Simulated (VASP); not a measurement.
# Zr3AlN3 in VASP: further runs

Zr3AlN3 is run at these levels: PBE; tasks: relaxation of cell and atoms, single point.

All numbers are computed with VASP 6.6.1; they aren't measurements. Logs are shortened: lines on timing, memory, paths and dates and some standing lists are left out, and cuts for length are marked.

## 1. The cell of the first run

The structure is cubic, space group Pm-3m (No. 221). Conventional cell: a = 4.908 Å, b = 4.908 Å, c = 4.908 Å, α = 90.00°, β = 90.00°, γ = 90.00°. Zr (site symmetry 4/mmm) has 4 N at 2.45 Å within 3.2 Å. Al (site symmetry m-3m) has 6 N at 2.45 Å within 3.2 Å. N (site symmetry 4/mmm) has 4 Zr at 2.45 Å and 2 Al at 2.45 Å within 3.2 Å.

The cell was generated, and may not be a known phase.

## 2. Relaxation of cell and atoms, PBE

Contents of INCAR:

```
SYSTEM = Zr3AlN3
PREC = Accurate
ENCUT = 600
EDIFF = 1E-7
ISMEAR = 0
SIGMA = 0.15
LREAL = .FALSE.
LASPH = .TRUE.
NELM = 120
ALGO = Normal
ISIF = 3
LWAVE = .FALSE.
LCHARG = .FALSE.
GGA = PE
IBRION = 2
NSW = 36
EDIFFG = -0.08
GGA_COMPAT = .FALSE.
NELMIN = 4
```

Contents of KPOINTS:

```
Automatic mesh
0
G
  3 3 3
  0 0 0
```

Contents of POSCAR:

```
Zr3AlN3
1.0
    4.9082425200      0.0000000000      0.0000000000
    0.0000000000      4.9082425200      0.0000000000
    0.0000000000      0.0000000000      4.9082425200
Zr Al N
3 1 3
Direct
    0.5000000000      0.0000000000      0.0000000000
    0.0000000000      0.5000000000      0.0000000000
    0.0000000000      0.0000000000      0.5000000000
    0.5000000000      0.5000000000      0.5000000000
    0.0000000000      0.5000000000      0.5000000000
    0.5000000000      0.0000000000      0.5000000000
    0.5000000000      0.5000000000      0.0000000000
```

Potentials or basis: VASP PAW PBE potentials, release 64 (Zr_sv, Al, N).

Launch:

```
$ cat potpaw_PBE.64/Zr_sv/POTCAR potpaw_PBE.64/Al/POTCAR potpaw_PBE.64/N/POTCAR > POTCAR
$ mpirun -np 1 vasp_std > vasp.out
```

OUTCAR:

```text
SYSTEM = Zr3AlN3
   PREC = Accurate
   ENCUT = 600
   EDIFF = 1E-7
   ISMEAR = 0
   LREAL = .FALSE.
   LASPH = .TRUE.
   NELM = 120
   ISIF = 3
   GGA = PE
   IBRION = 2
   NSW = 36
   EDIFFG = -0.08
   NELMIN = 4

 ion  position               nearest neighbor table
   1  0.500  0.000  0.000-   6 2.45   7 2.45   6 2.45   7 2.45   3 3.47   3 3.47   4 3.47   4 3.47
                             2 3.47   4 3.47   2 3.47   4 3.47   2 3.47   3 3.47   3 3.47   2 3.47
   2  0.000  0.500  0.000-   5 2.45   7 2.45   5 2.45   7 2.45   3 3.47   3 3.47   4 3.47   4 3.47
                             1 3.47   3 3.47   3 3.47   1 3.47   4 3.47   1 3.47   4 3.47   1 3.47
   3  0.000  0.000  0.500-   5 2.45   6 2.45   5 2.45   6 2.45   2 3.47   1 3.47   2 3.47   2 3.47
                             4 3.47   4 3.47   2 3.47   1 3.47   4 3.47   1 3.47   1 3.47   4 3.47
   4  0.500  0.500  0.500-   5 2.45   6 2.45   7 2.45   7 2.45   6 2.45   5 2.45   1 3.47   2 3.47
                             1 3.47   1 3.47   3 3.47   2 3.47   1 3.47   2 3.47   3 3.47   3 3.47
   5  0.000  0.500  0.500-   2 2.45   3 2.45   4 2.45   2 2.45   3 2.45   4 2.45
   6  0.500  0.000  0.500-   1 2.45   3 2.45   4 2.45   1 2.45   4 2.45   3 2.45
   7  0.500  0.500  0.000-   1 2.45   2 2.45   4 2.45   4 2.45   1 2.45   2 2.45

  LATTYP: Found a simple cubic cell.
 ALAT       =     4.9082425200

  Lattice vectors:

 A1 = (   4.9082425200,   0.0000000000,   0.0000000000)
 A2 = (   0.0000000000,   4.9082425200,   0.0000000000)
 A3 = (   0.0000000000,   0.0000000000,   4.9082425200)

Analysis of symmetry for initial positions (statically):
=====================================================================
 Subroutine PRICEL returns:
 Original cell was already a primitive cell.

 Routine SETGRP: Setting up the symmetry group for a
 simple cubic supercell.

 Subroutine GETGRP returns: Found 48 space group operations
 (whereof 48 operations were pure point group operations)
 out of a pool of 48 trial point group operations.

The static configuration has the point symmetry O_h .

Analysis of symmetry for dynamics (positions and initial velocities):
=====================================================================
 Subroutine PRICEL returns:
 Original cell was already a primitive cell.

 Routine SETGRP: Setting up the symmetry group for a
 simple cubic supercell.

 Subroutine GETGRP returns: Found 48 space group operations
 (whereof 48 operations were pure point group operations)
 out of a pool of 48 trial point group operations.

The dynamic configuration has the point symmetry O_h .

 Subroutine INISYM returns: Found 48 space group operations
 (whereof 48 operations are pure point group operations),
 and found     1 'primitive' translations

----------------------------------------------------------------------------------------

                                     Primitive cell

  volume of cell :     118.2437

  direct lattice vectors                    reciprocal lattice vectors
     4.908242520  0.000000000  0.000000000     0.203738914  0.000000000  0.000000000
     0.000000000  4.908242520  0.000000000     0.000000000  0.203738914  0.000000000
     0.000000000  0.000000000  4.908242520     0.000000000  0.000000000  0.203738914

  length of vectors
     4.908242520  4.908242520  4.908242520     0.203738914  0.203738914  0.203738914

  position of ions in fractional coordinates (direct lattice)
     0.500000000  0.000000000  0.000000000
     0.000000000  0.500000000  0.000000000
     0.000000000  0.000000000  0.500000000
     0.500000000  0.500000000  0.500000000
     0.000000000  0.500000000  0.500000000
     0.500000000  0.000000000  0.500000000
     0.500000000  0.500000000  0.000000000

  ion indices of the primitive-cell ions
   primitive index   ion index
                 1           1
                 2           2
                 3           3
                 4           4
                 5           5
                 6           6
                 7           7

----------------------------------------------------------------------------------------

 KPOINTS: Automatic mesh

Automatic generation of k-mesh.
 Grid dimensions read from file:
 generate k-points for:    3    3    3

 Generating k-lattice:

  Cartesian coordinates                     Fractional coordinates (reciprocal lattice)
     0.067912971  0.000000000  0.000000000     0.333333333  0.000000000  0.000000000
     0.000000000  0.067912971  0.000000000     0.000000000  0.333333333  0.000000000
     0.000000000  0.000000000  0.067912971     0.000000000  0.000000000  0.333333333

  Length of vectors
     0.067912971  0.067912971  0.067912971

  Shift w.r.t. Gamma in fractional coordinates (k-lattice)
     0.000000000  0.000000000  0.000000000

 Subroutine IBZKPT returns following result:
 ===========================================

 Found      4 irreducible k-points:

 Following reciprocal coordinates:
            Coordinates               Weight
  0.000000  0.000000  0.000000      1.000000
  0.333333  0.000000  0.000000      6.000000
  0.333333  0.333333  0.000000     12.000000
  0.333333  0.333333  0.333333      8.000000
   k-points           NKPTS =      4   k-points in BZ     NKDIM =      4   number of bands    NBANDS=     32
   number of dos      NEDOS =    301   number of ions     NIONS =      7
   total plane-waves  NPLWV =  64000
   dimension x,y,z NGX =    40 NGY =   40 NGZ =   40
   dimension x,y,z NGXF=    80 NGYF=   80 NGZF=   80
   ions per type =               3   1   3
   NGX,Y,Z   is equivalent  to a cutoff of  13.55, 13.55, 13.55 a.u.
   NGXF,Y,Z  is equivalent  to a cutoff of  27.10, 27.10, 27.10 a.u.
 SYSTEM =  Zr3AlN3
   PREC   = accura    normal or accurate (medium, high low for compatibility)
   ISTART =      0    job   : 0-new  1-cont  2-samecut
   ICHARG =      2    charge: 1-file 2-atom 10-const
   ISPIN  =      1    spin polarized calculation?
   LNONCOLLINEAR =      F non collinear calculations
   LSORBIT =      F    spin-orbit coupling
   LASPH  =      T    aspherical Exc in radial PAW
   ENCUT  =  600.0 eV  44.10 Ry    6.64 a.u.   9.80  9.80  9.80*2*pi/ulx,y,z
   NELM   =    120;   NELMIN=  4; NELMDL= -5     # of ELM steps
   EDIFF  = 0.1E-06   stopping-criterion for ELM
   LREAL  =      F    real-space projection
   EDIFFG = -.8E-01   stopping-criterion for IOM
   NSW    =     36    number of steps for IOM
   IBRION =      2    ionic relax: 0-MD 1-quasi-New 2-CG
   NFREE  =      1    steps in history (QN), initial steepest desc. (CG)
   ISIF   =      3    stress and relaxation
   ISYM   =      2    0-nonsym 1-usesym 2-fastsym
   POTIM  = 0.5000    time-step for ionic-motion
   TEBEG  =    0.0;   TEEND  =   0.0 temperature during run
   PSTRESS=    0.0 pullay stress
   NELECT =      54.0000    total number of electrons
   NUPDOWN=      -1.0000    fix difference up-down
   EMIN   =  10.00;   EMAX   =-10.00  energy-range for DOS
   EFERMI =   0.00;   METHOD = LEGACY
   ISMEAR =     0;   SIGMA  =   0.15  broadening in eV -4-tet -1-fermi 0-gaus
   EFERMI_NEDOS =   21; number of points for ismear=-14 and -15
   IALGO  =     38    algorithm
   IMIX   =      4    mixing-type and parameters
     AMIX     =   0.40;   BMIX     =  1.00
     AMIX_MAG =   1.60;   BMIX_MAG =  1.00
  volume/ion in A,a.u.               =      16.89       113.99
  Fermi-wavevector in a.u.,A,eV,Ry     =   1.260705  2.382387 21.624781  1.589377
  Thomas-Fermi vector in A             =   2.394201
   LORBIT       =      0    0 simple, 1 ext, 2 COOP (PROOUT), +10 PAW based schemes
   GGA     = PE    functional components
   LHFCALC =     F    Hartree Fock is set to
   AEXX    =    0.0000 exact exchange contribution
   IVDW    =     0    specifies the selected vdW correction
   LEPSILON=     F    determine dielectric tensor
   LRPA    =     F    only Hartree local field effects (RPA)
 conjugate gradient relaxation of ions
 non-spin polarized calculation
 Gauss-broadening in eV      SIGMA  =   0.15
  energy-cutoff  :      600.00
  volume of cell :      118.24
 maximum number of plane-waves:      3953
 NGX is ok and might be reduce to    40

--------------------------------------- Ionic step        1  -------------------------------------------

 number of electron      54.0000001 magnetization

 Free energy of the ion-electron system (eV)
  ---------------------------------------------------
  ext. energy  EPLUGINS =         0.00000000
  ---------------------------------------------------
  free energy    TOTEN  =       -58.77657799 eV

  energy without entropy =      -58.66741212  energy(sigma->0) =      -58.72199505

 E-fermi :   7.6032     XC(G=0): -10.7123

 val. band max:        7.5700073252   @ k =   0.3333   0.3333   0.3333
 cond. band min:       7.6678071774   @ k =   0.3333   0.3333   0.0000
 fundamental gap:      0.0977998521
 Fermi energy:         7.6032343026

 k-point     1 :       0.0000    0.0000    0.0000
  band No.  band energies     occupation
      1     -41.9618      2.00000
      2     -41.9109      2.00000
      3     -41.9109      2.00000
      4     -20.0784      2.00000
      5     -20.0784      2.00000
      6     -20.0784      2.00000
[... 233 lines left out ...]
 POSITION                                       TOTAL-FORCE (eV/Angst)
 -----------------------------------------------------------------------------------
      2.26460      0.00000      0.00000        -0.000000     -0.000000      0.000000
      0.00000      2.26460      0.00000        -0.000000     -0.000000      0.000000
     -0.00000     -0.00000      2.26460        -0.000000      0.000000      0.000000
      2.26460      2.26460      2.26460         0.000000      0.000000      0.000000
     -0.00000      2.26460      2.26460         0.000000      0.000000      0.000000
      2.26460      0.00000      2.26460        -0.000000      0.000000      0.000000
      2.26460      2.26460      0.00000        -0.000000      0.000000      0.000000
 -----------------------------------------------------------------------------------
    total drift:                                0.000000      0.000000     -0.000000

  FREE ENERGIE OF THE ION-ELECTRON SYSTEM (eV)
  ---------------------------------------------------
  free  energy   TOTEN  =       -61.6941684944 eV

  energy  without entropy=      -61.6240060748  energy(sigma->0) =      -61.65908728

--------------------------------------- Ionic step        4  -------------------------------------------

 number of electron      53.9999995 magnetization

 Free energy of the ion-electron system (eV)
  ---------------------------------------------------
  ext. energy  EPLUGINS =         0.00000000
  ---------------------------------------------------
  free energy    TOTEN  =       -61.69866616 eV

  energy without entropy =      -61.62943341  energy(sigma->0) =      -61.66404979

 E-fermi :  10.4980     XC(G=0): -11.8645

 val. band max:       10.4505028964   @ k =   0.3333   0.3333   0.3333
 cond. band min:      10.6372503673   @ k =   0.3333   0.3333   0.0000
 fundamental gap:      0.1867474710
 Fermi energy:        10.4980276018

 k-point     1 :       0.0000    0.0000    0.0000
  band No.  band energies     occupation
      1     -38.3791      2.00000
      2     -38.2215      2.00000
      3     -38.2215      2.00000
      4     -16.8157      2.00000
      5     -16.8157      2.00000
      6     -16.8157      2.00000
[... 151 lines left out ...]
 POSITION                                       TOTAL-FORCE (eV/Angst)
 -----------------------------------------------------------------------------------
      2.25905      0.00000      0.00000        -0.000000     -0.000000      0.000000
      0.00000      2.25905      0.00000        -0.000000     -0.000000      0.000000
     -0.00000     -0.00000      2.25905        -0.000000     -0.000000      0.000000
      2.25905      2.25905      2.25905         0.000000      0.000000      0.000000
     -0.00000      2.25905      2.25905         0.000000      0.000000      0.000000
      2.25905      0.00000      2.25905        -0.000000      0.000000      0.000000
      2.25905      2.25905      0.00000        -0.000000      0.000000      0.000000
 -----------------------------------------------------------------------------------
    total drift:                                0.000000      0.000000     -0.000000

  FREE ENERGIE OF THE ION-ELECTRON SYSTEM (eV)
  ---------------------------------------------------
  free  energy   TOTEN  =       -61.6986661648 eV

  energy  without entropy=      -61.6294334072  energy(sigma->0) =      -61.66404979

 reached required accuracy - stopping structural energy minimisation
```

It took 1.8 min on 1 thread of Intel Xeon (Emerald Rapids), shared host; peak memory 0.25 GiB.

What came out:

```yaml
Free_energy: -61.6987 eV
Relaxed_volume: 13.18 Å³/atom
Relaxed_cell: a = 4.518 Å, b = 4.518 Å, c = 4.518 Å, α = 90.00°, β = 90.00°, γ = 90.00°
Space_group_after_relaxing_to_0.1_Å: Pm-3m (No. 221)
Energy_gained_by_relaxing: 417.4 meV/atom
Ionic_steps: 4
Pressure_after_relaxing: -0.4 GPa
Band_gap_on_the_k_mesh: zero (bands 27 and 28 overlap by 2.28 eV)
```

The path:
| step | energy change (eV) | largest force (eV/Å) | pressure (GPa) | volume (Å³) |
| --- | --- | --- | --- | --- |
| 1 | 0.0000 | 0.0000 | -28.62 | 118.24 |
| 2 | 0.1551 | 0.0000 | 64.10 | 73.75 |
| 3 | -2.9176 | 0.0000 | -1.74 | 92.91 |
| 4 | -2.9221 | 0.0000 | -0.36 | 92.23 |

Final structure:
```
CELL_PARAMETERS angstrom
4.51810 0.00000 0.00000
0.00000 4.51810 0.00000
0.00000 0.00000 4.51810
ATOMIC_POSITIONS crystal
Zr 0.50000 0.00000 0.00000
Zr 0.00000 0.50000 0.00000
Zr 0.00000 0.00000 0.50000
Al 0.50000 0.50000 0.50000
N 0.00000 0.50000 0.50000
N 0.50000 0.00000 0.50000
N 0.50000 0.50000 0.00000
```

Levels at points of the mesh, in eV from the Fermi level:
| k point | band 25 | band 26 | band 27 | band 28 | band 29 | band 30 | band 31 | band 32 |
| --- | --- | --- | --- | --- | --- | --- | --- | --- |
| (0.00, 0.00, 0.00) | -2.56 | -2.14 | -2.14 | -2.14 | -0.94 | 1.34 | 1.34 | 1.34 |

Caveat: the k points lie up to 0.46 Å⁻¹ apart in the final cell, too coarse for converged energies and pressures of a metal; the volume moved by over 15 % at a fixed basis, so the end points are rough.

(Continued in part 2 of 2.)

The gap in the log of VASP goes by the Fermi energy; the results here count the filled bands.